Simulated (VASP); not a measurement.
Wanted: the native input for a VASP 6.6.1 run.

| Quantity | Value |
| --- | --- |
| Task | single point |
| Functional | PBE |
| Dispersion | D3(BJ) |
| Potentials or basis | VASP PAW PBE potentials, release 64 (C) |
| Cutoff | 520 eV |
| k mesh | 14 × 10 × 8 |
| Occupations | gaussian, width 0.03 eV |
| Spin | no spin polarisation |
| Dipole correction | no |
| Further INCAR settings | ALGO = Normal; EDIFF = 1e-06; NBANDS = 16 |

The structure of C lies in POSCAR:

```
C
1.0
   -1.2327815062      2.1341012746      0.0000000000
   -1.2327815062      0.0000000000     -3.3978816559
   -3.6983445185     -2.1341012746      0.0000000000
C
4
Direct
    0.2395774191      0.0422615206      0.9061301943
    0.7605123807     -0.0422615206      0.4271732057
    0.2469925912      0.0118897284      0.5804061155
    0.7529176090     -0.0118897284      0.0862904845
```

This cell differs from its parent crystal: atoms displaced along several vibrational modes.

These files were run (other wordings do the same):

INCAR

```
PREC = Accurate
ENCUT = 520
EDIFF = 1E-6
ISMEAR = 0
SIGMA = 0.03
LREAL = False
LASPH = True
NELM = 60
ALGO = Normal
ISIF = 2
LWAVE = False
LCHARG = False
GGA = PE
IVDW = 12
NBANDS = 16
```

KPOINTS

```
Automatic mesh
0
Gamma
  14 10 8
```

Potentials or basis: VASP PAW PBE potentials, release 64 (C).

Command:

```bash
$ cat potpaw_PBE.64/C/POTCAR > POTCAR
$ mpirun -np 1 vasp_std > vasp.out
```

It gave:

The pressure is -2.6 GPa and the largest force is 2.151 eV/Å. The dispersion energy per atom is -0.155 eV.

Caveat: the cell differs from its parent crystal (atoms displaced along several vibrational modes); forces of over 1 eV/Å act on the atoms, so gaps and moduli don't describe the material at rest.

Run time: 98 s on 1 thread of Intel(R) Xeon(R) 6975P-C (Granite Rapids), with other jobs on the host, peak memory 0.33 GiB.
